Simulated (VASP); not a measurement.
Write the native input for VASP 6.6.1 that does the following.

| Property | Result |
| --- | --- |
| Task | single point |
| Functional | PBEsol |
| Potentials or basis | VASP PAW PBE potentials, release 64 (Hf_pv, Si) |
| Cutoff | 500 eV |
| k mesh | 12 × 12 × 12 |
| Occupations | gaussian, width 0.15 eV |
| Spin | no spin polarisation |
| Dipole correction | no |
| Further INCAR settings | ALGO = Normal; EDIFF = 1e-06; NBANDS = 33 |

The structure of Hf2Si lies in POSCAR:

```
Hf2Si
1.0
   -3.4180922348      3.4180922348      2.4430272510
    3.4180922348     -3.4180922348      2.4430272510
    3.4180922348      3.4180922348     -2.4430272510
Hf Si
4 2
Direct
    0.8432528484      0.6567471516      0.5000000000
    0.3432528484      0.8432528484      0.1865056968
    0.1567471516      0.3432528484      0.5000000000
    0.6567471516      0.1567471516      0.8134943033
    0.7500000000      0.7500000000      0.0000000000
    0.2500000000      0.2500000000      0.0000000000
```

One way to write it, as run:

INCAR

```
SYSTEM = Hf2Si
PREC = Accurate
ENCUT = 500
EDIFF = 1E-6
ISMEAR = 0
SIGMA = 0.15
LREAL = .False.
LASPH = .True.
NELM = 120
ALGO = Normal
ISIF = 2
LWAVE = .False.
LCHARG = .True.
GGA = PS
LELF = .True.
LVHAR = .True.
NBANDS = 33
GGA_COMPAT = .False.
```

KPOINTS

```
Automatic mesh
0
Gamma
  12 12 12
  0 0 0
```

Potentials or basis: VASP PAW PBE potentials, release 64 (Hf_pv, Si).

Launch:

```sh
$ cat potpaw_PBE.64/Hf_pv/POTCAR potpaw_PBE.64/Si/POTCAR > POTCAR
$ mpirun -np 1 vasp_std > vasp.out
```

It gave:

```yaml
Pressure: -5.6 GPa
Largest_force: 0.218 eV/Å
Band_gap_on_the_k_mesh: zero (bands 24 and 25 overlap by 0.62 eV)
```

Caveat: the stress differs along the axes, from -12 to 7 GPa; the PAW data sets were made with another functional, which shifts forces and pressure a little; spin-orbit coupling is left out, which moves the levels of the heavy elements.

Wall time 12 min on 1 thread of Oxide Virtual Turin-like Processor, on a shared host, peak memory 0.53 GiB.
